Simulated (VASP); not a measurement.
# BeB32N32 (a cell with a defect) in VASP: further runs

BeB32N32 (a cell with a defect) is run at these levels: PBEsol; tasks: single point.

Everything below comes from runs of VASP 6.6.1. Logs are shortened: lines on timing, memory, paths and dates and some standing lists are left out, and cuts for length are marked.

**1. The cell of the first run**

The cell holds a defect, 65 atoms: a = 7.212 Å, b = 7.212 Å, c = 7.212 Å, α = 90.00°, β = 90.00°, γ = 90.00°.

**2. Single point, PBEsol**

Input file INCAR:

```
SYSTEM = BeB32N32
  ALGO = Normal
  EDIFF = 1E-6
  ENCUT = 520
  GGA = PS
  GGA_COMPAT = .FALSE.
  ISIF = 2
  ISMEAR = -1
  LASPH = .TRUE.
  LCHARG = .FALSE.
  LREAL = Auto
  LWAVE = .FALSE.
  NBANDS = 167
  NELECT = 256.0
  NELM = 120
  PREC = Accurate
  SIGMA = 0.05
```

Input file KPOINTS:

```
k-points
0
G
  1 1 1
  0 0 0
```

Input file POSCAR:

```
BeB32N32
1.0
    7.2115910000      0.0000000000      0.0000000000
    0.0000000000      7.2115910000      0.0000000000
    0.0000000000      0.0000000000      7.2115910000
B N Be
32 32 1
Direct
    0.9996420000      0.9994620000      0.9990920000
    0.9979650000      0.9977930000      0.4995040000
    0.9979640000      0.4998670000      0.9974220000
    0.9986480000      0.5022200000      0.5018450000
    0.5000360000      0.9977980000      0.9974280000
    0.5023910000      0.9984610000      0.5018430000
    0.5024020000      0.5022220000      0.9980940000
    0.5133680000      0.5131100000      0.5128020000
    0.2478670000      0.2476990000      0.9978600000
    0.2377760000      0.2375750000      0.5113300000
    0.2501390000      0.7522090000      0.9974730000
    0.2481510000      0.7517070000      0.5018460000
    0.7523810000      0.2499610000      0.9974770000
    0.7518880000      0.2479590000      0.5018630000
    0.7506750000      0.7505050000      0.9992890000
    0.7527010000      0.7525280000      0.4997130000
    0.2478730000      0.9982200000      0.2473350000
    0.2501280000      0.9978460000      0.7518270000
    0.2377390000      0.5117210000      0.2371810000
    0.2481550000      0.5022180000      0.7513420000
    0.7523690000      0.9978450000      0.2495910000
    0.7506790000      0.9996560000      0.7501350000
    0.7519040000      0.5022260000      0.2476000000
    0.7527080000      0.5000800000      0.7521620000
    0.9983950000      0.2476920000      0.2473350000
    0.9980170000      0.2499540000      0.7518300000
    0.9980070000      0.7522060000      0.2495930000
    0.9998390000      0.7505010000      0.7501270000
    0.5118720000      0.2375820000      0.2372190000
    0.5023930000      0.2479730000      0.7513450000
    0.5023940000      0.7517070000      0.2476110000
    0.5002550000      0.7525250000      0.7521580000
    0.1250580000      0.1248880000      0.1245240000
    0.1216440000      0.1214770000      0.6289090000
    0.1216280000      0.6292820000      0.1211000000
    0.1253010000      0.6256270000      0.6252660000
    0.6294390000      0.1214750000      0.1211180000
    0.6258030000      0.1251230000      0.6252650000
    0.6258030000      0.6256270000      0.1247610000
    0.6298600000      0.6296970000      0.6293310000
    0.3752640000      0.3751050000      0.1245300000
    0.3757560000      0.3755790000      0.6252820000
    0.3755230000      0.8752900000      0.1248570000
    0.3755820000      0.8754130000      0.6251200000
    0.8754630000      0.3753510000      0.1248630000
    0.8755810000      0.3754130000      0.6251160000
    0.8754860000      0.8753230000      0.1248790000
    0.8756220000      0.8754510000      0.6251420000
    0.3752640000      0.1249040000      0.3747420000
    0.3755200000      0.1252240000      0.8749290000
    0.3757450000      0.6256500000      0.3752090000
    0.3755870000      0.6254830000      0.8750490000
    0.8754590000      0.1252290000      0.3749890000
    0.8754910000      0.1252440000      0.8749550000
    0.8755880000      0.6254820000      0.3750510000
    0.8756130000      0.6255090000      0.8750810000
    0.1250860000      0.3751010000      0.3747360000
    0.1253900000      0.3753470000      0.8749280000
    0.1253870000      0.8752880000      0.3749880000
    0.1254180000      0.8753250000      0.8749500000
    0.6257970000      0.3755900000      0.3752250000
    0.6256600000      0.3754120000      0.8750470000
    0.6256590000      0.8754150000      0.3750470000
    0.6256750000      0.8754510000      0.8750840000
    0.3759840000      0.3758860000      0.3754240000
```

Potentials or basis: VASP PAW PBE potentials, release 64 (B, N, Be).

Command:

```bash
> cat potpaw_PBE.64/B/POTCAR potpaw_PBE.64/N/POTCAR potpaw_PBE.64/Be/POTCAR > POTCAR
> mpirun -np 1 vasp_gam > vasp.out
```

OUTCAR:

```text
SYSTEM = BeB32N32
   EDIFF = 1E-6
   ENCUT = 520
   GGA = PS
   ISIF = 2
   ISMEAR = -1
   LASPH = .TRUE.
   LREAL = Auto
   NELECT = 256.0
   NELM = 120
   PREC = Accurate

 ion  position               nearest neighbor table
   1  1.000  0.999  0.999-  60 1.56  54 1.56  47 1.56  33 1.57
   2  0.998  0.998  0.500-  48 1.54  59 1.56  53 1.56  34 1.57
   3  0.998  0.500  0.997-  56 1.54  58 1.56  45 1.56  35 1.57
   4  0.999  0.502  0.502-  55 1.55  46 1.55  36 1.56  57 1.58
   5  0.500  0.998  0.997-  64 1.54  50 1.56  43 1.56  37 1.57
   6  0.502  0.998  0.502-  63 1.55  44 1.55  38 1.56  49 1.58
   7  0.502  0.502  0.998-  62 1.55  52 1.55  39 1.56  41 1.59
   8  0.513  0.513  0.513-  40 1.46  61 1.62  42 1.62  51 1.62  65 1.72
   9  0.248  0.248  0.998-  33 1.55  58 1.55  50 1.55  41 1.59
  10  0.238  0.238  0.511-  34 1.46  49 1.62  57 1.62  42 1.63  65 1.72
  11  0.250  0.752  0.997-  60 1.54  52 1.56  35 1.56  43 1.57
  12  0.248  0.752  0.502-  36 1.55  59 1.55  44 1.56  51 1.58
  13  0.752  0.250  0.997-  54 1.54  62 1.56  37 1.56  45 1.57
  14  0.752  0.248  0.502-  38 1.55  53 1.55  46 1.56  61 1.58
  15  0.751  0.751  0.999-  56 1.56  64 1.56  47 1.56  39 1.56
  16  0.753  0.753  0.500-  48 1.55  63 1.56  55 1.56  40 1.56
  17  0.248  0.998  0.247-  33 1.55  43 1.55  59 1.55  49 1.59
[... 32 lines left out ...]
  50  0.376  0.125  0.875-   9 1.55  30 1.55   5 1.56  18 1.57
  51  0.376  0.626  0.375-  12 1.58  31 1.58   8 1.62  19 1.63  65 1.80
  52  0.376  0.625  0.875-   7 1.55  20 1.56  32 1.56  11 1.56
  53  0.875  0.125  0.375-  25 1.55  14 1.55   2 1.56  21 1.57
  54  0.875  0.125  0.875-  13 1.54  26 1.54   1 1.56  22 1.56
  55  0.876  0.625  0.375-   4 1.55  23 1.56  16 1.56  27 1.56
  56  0.876  0.626  0.875-   3 1.54  24 1.55  15 1.56  28 1.56
  57  0.125  0.375  0.375-   4 1.58  25 1.59  10 1.62  19 1.62  65 1.81
  58  0.125  0.375  0.875-   9 1.55  20 1.55   3 1.56  26 1.57
  59  0.125  0.875  0.375-  17 1.55  12 1.55   2 1.56  27 1.57
  60  0.125  0.875  0.875-  18 1.54  11 1.54   1 1.56  28 1.56
  61  0.626  0.376  0.375-  14 1.58  23 1.58   8 1.62  29 1.63  65 1.80
  62  0.626  0.375  0.875-   7 1.55  30 1.56  24 1.56  13 1.56
  63  0.626  0.875  0.375-   6 1.55  31 1.56  16 1.56  21 1.56
  64  0.626  0.875  0.875-   5 1.54  32 1.55  15 1.56  22 1.56
  65  0.376  0.376  0.375-   8 1.72  19 1.72  29 1.72  10 1.72  51 1.80  61 1.80  42 1.80  41 1.81
                            57 1.81  49 1.81

  LATTYP: Found a simple cubic cell.
 ALAT       =     7.2115910000

  Lattice vectors:

 A1 = (   7.2115910000,   0.0000000000,   0.0000000000)
 A2 = (   0.0000000000,   7.2115910000,   0.0000000000)
 A3 = (   0.0000000000,   0.0000000000,   7.2115910000)

Analysis of symmetry for initial positions (statically):
=====================================================================
 Subroutine PRICEL returns:
 Original cell was already a primitive cell.

 Routine SETGRP: Setting up the symmetry group for a
 simple cubic supercell.

 Subroutine GETGRP returns: Found  1 space group operations
 (whereof  1 operations were pure point group operations)
 out of a pool of 48 trial point group operations.

The static configuration has the point symmetry C_1 .

Analysis of symmetry for dynamics (positions and initial velocities):
=====================================================================
 Subroutine PRICEL returns:
 Original cell was already a primitive cell.

 Routine SETGRP: Setting up the symmetry group for a
 simple cubic supercell.

 Subroutine GETGRP returns: Found  1 space group operations
 (whereof  1 operations were pure point group operations)
 out of a pool of 48 trial point group operations.

The dynamic configuration has the point symmetry C_1 .

 Subroutine INISYM returns: Found  1 space group operations
 (whereof  1 operations are pure point group operations),
 and found     1 'primitive' translations

----------------------------------------------------------------------------------------

                                     Primitive cell

[... 44 lines left out ...]
   TEBEG  =    0.0;   TEEND  =   0.0 temperature during run
   PSTRESS=    0.0 pullay stress
   NELECT =     256.0000    total number of electrons
   NUPDOWN=      -1.0000    fix difference up-down
   EMIN   =  10.00;   EMAX   =-10.00  energy-range for DOS
   EFERMI =   0.00;   METHOD = LEGACY
   ISMEAR =    -1;   SIGMA  =   0.05  broadening in eV -4-tet -1-fermi 0-gaus
   EFERMI_NEDOS =   21; number of points for ismear=-14 and -15
   IALGO  =     38    algorithm
   IMIX   =      4    mixing-type and parameters
     AMIX     =   0.40;   BMIX     =  1.00
     AMIX_MAG =   1.60;   BMIX_MAG =  1.00
  volume/ion in A,a.u.               =       5.77        38.94
  Fermi-wavevector in a.u.,A,eV,Ry     =   1.441420  2.723888 28.268692  2.077690
  Thomas-Fermi vector in A             =   2.560054
   LORBIT       =      0    0 simple, 1 ext, 2 COOP (PROOUT), +10 PAW based schemes
   GGA     = PS    functional components
   LHFCALC =     F    Hartree Fock is set to
   AEXX    =    0.0000 exact exchange contribution
   IVDW    =     0    specifies the selected vdW correction
   LEPSILON=     F    determine dielectric tensor
   LRPA    =     F    only Hartree local field effects (RPA)
 non-spin polarized calculation
  energy-cutoff  :      520.00
  volume of cell :      375.05
 maximum number of plane-waves:      5030
 NGX is ok and might be reduce to    54

 number of electron     256.0000079 magnetization

 Free energy of the ion-electron system (eV)
  ---------------------------------------------------
  ext. energy  EPLUGINS =         0.00000000
  ---------------------------------------------------
  free energy    TOTEN  =      -601.52844849 eV

  energy without entropy =     -601.52844848  energy(sigma->0) =     -601.52844849

 E-fermi :   8.9372     XC(G=0): -13.0578

 val. band max:        7.6690029441   @ k =   0.0000   0.0000   0.0000
 cond. band min:      11.7433755095   @ k =   0.0000   0.0000   0.0000
 fundamental gap:      4.0743725654
 Fermi energy:         8.9372044705

 k-point     1 :       0.0000    0.0000    0.0000
  band No.  band energies     occupation
      1     -12.8315      2.00000
      2     -11.0950      2.00000
      3     -10.8674      2.00000
      4     -10.8551      2.00000
      5     -10.8548      2.00000
      6     -10.6221      2.00000
[... 132 lines left out ...]
    139      15.6418      0.00000
    140      15.6487      0.00000
 [bands above 140 left out]

------------------------ aborting loop because EDIFF is reached ----------------------------------------

  FORCE on cell =-STRESS in cart. coord.  units (eV):
  Direction    XX          YY          ZZ          XY          YZ          ZX
  --------------------------------------------------------------------------------------
  -------------------------------------------------------------------------------------
  Total       -7.6759751     -7.6784618     -7.6722733     -0.0510554     -0.0457797     -0.0359934
  in kB      -32.7907144    -32.8013370    -32.7749004     -0.2181016     -0.1955647     -0.1537589
  external PRESSURE =     -32.7889839 kB  Pullay stress =       0.0000000 kB

 VOLUME and BASIS-vectors are now :
 -----------------------------------------------------------------------------
  energy-cutoff  :      520.00
  volume of cell :      375.05
      direct lattice vectors                 reciprocal lattice vectors
     7.211591000  0.000000000  0.000000000     0.138665656  0.000000000  0.000000000
     0.000000000  7.211591000  0.000000000     0.000000000  0.138665656  0.000000000
     0.000000000  0.000000000  7.211591000     0.000000000  0.000000000  0.138665656

 POSITION                                       TOTAL-FORCE (eV/Angst)
 -----------------------------------------------------------------------------------
      7.20901      7.20771      7.20504         0.052630      0.054946      0.056096
      7.19692      7.19568      3.60222         0.049388      0.049322      0.091745
      7.19691      3.60484      7.19300         0.048246      0.092736      0.048115
      7.20184      3.62181      3.61910         0.005908      0.064854      0.067887
      3.60606      7.19571      7.19304         0.092793      0.048544      0.048497
      3.62304      7.20049      3.61909         0.066279      0.007870      0.068987
[... 57 lines left out ...]
      4.51211      6.31339      6.31075        -0.074263     -0.054946     -0.055164
      2.71144      2.71074      2.70740         0.030455      0.029201      0.033054
 -----------------------------------------------------------------------------------
    total drift:                               -0.009445     -0.006268      0.001622

  FREE ENERGIE OF THE ION-ELECTRON SYSTEM (eV)
  ---------------------------------------------------
  free  energy   TOTEN  =      -601.5284484850 eV

  energy  without entropy=     -601.5284484850  energy(sigma->0) =     -601.52844849
```

Run time: 2.3 min. Hardware: 1 thread of Intel Xeon (Emerald Rapids), shared host; peak memory 0.38 GiB.

Results:

| Quantity | Value |
| --- | --- |
| Free energy | -601.5284 eV |
| Largest force | 0.145 eV/Å |

Forces in eV/Å, atoms in the order of the input:
```
B    0.053  0.055  0.056
B    0.049  0.049  0.092
B    0.048  0.093  0.048
B    0.006  0.065  0.068
B    0.093  0.049  0.048
B    0.066  0.008  0.069
B    0.065  0.065  0.008
B   -0.047 -0.036 -0.042
B    0.039  0.039  0.004
B    0.041  0.043  0.076
B    0.070  0.065  0.042
B    0.036  0.090  0.071
B    0.063  0.071  0.043
B    0.088  0.040  0.068
B    0.060  0.061  0.046
B    0.055  0.056  0.072
B    0.037  0.005  0.039
B    0.073  0.043  0.066
B    0.044  0.074  0.047
B    0.036  0.069  0.091
B    0.066  0.043  0.072
B    0.059  0.046  0.061
B    0.085  0.068  0.040
B    0.054  0.072  0.055
B    0.006  0.041  0.040
B    0.042  0.073  0.066
B    0.043  0.066  0.072
B    0.045  0.060  0.062
B    0.073  0.045  0.046
B    0.069  0.037  0.091
B    0.069  0.091  0.037
B    0.071  0.057  0.056
N   -0.035 -0.036 -0.035
N   -0.042 -0.043 -0.100
N   -0.042 -0.097 -0.045
N   -0.041 -0.072 -0.073
N   -0.096 -0.043 -0.046
N   -0.072 -0.042 -0.072
N   -0.071 -0.071 -0.041
N   -0.070 -0.075 -0.075
N   -0.011 -0.011  0.061
N   -0.045 -0.047 -0.128
N   -0.069 -0.053 -0.043
N   -0.067 -0.059 -0.064
N   -0.052 -0.070 -0.044
N   -0.056 -0.068 -0.062
N   -0.056 -0.057 -0.054
N   -0.055 -0.056 -0.075
N   -0.010  0.061 -0.014
N   -0.069 -0.043 -0.053
N   -0.045 -0.130 -0.047
N   -0.067 -0.062 -0.059
N   -0.052 -0.045 -0.070
N   -0.056 -0.054 -0.057
N   -0.058 -0.062 -0.069
N   -0.052 -0.075 -0.055
N    0.060 -0.012 -0.014
N   -0.043 -0.069 -0.054
N   -0.042 -0.052 -0.070
N   -0.054 -0.058 -0.057
N   -0.121 -0.049 -0.048
N   -0.062 -0.068 -0.058
N   -0.063 -0.060 -0.068
N   -0.074 -0.055 -0.055
Be   0.030  0.029  0.033
```

Caveat: the k points lie up to 0.87 Å⁻¹ apart, too coarse for converged energies, forces and pressures; the cell carries a net charge on a neutralising background, which shifts energy and pressure; the cell is charged against a uniform background, so pressure and absolute levels hang on convention; the PAW data sets were made with another functional, which shifts forces and pressure a little.

(Part 1 of 2 ends here.)
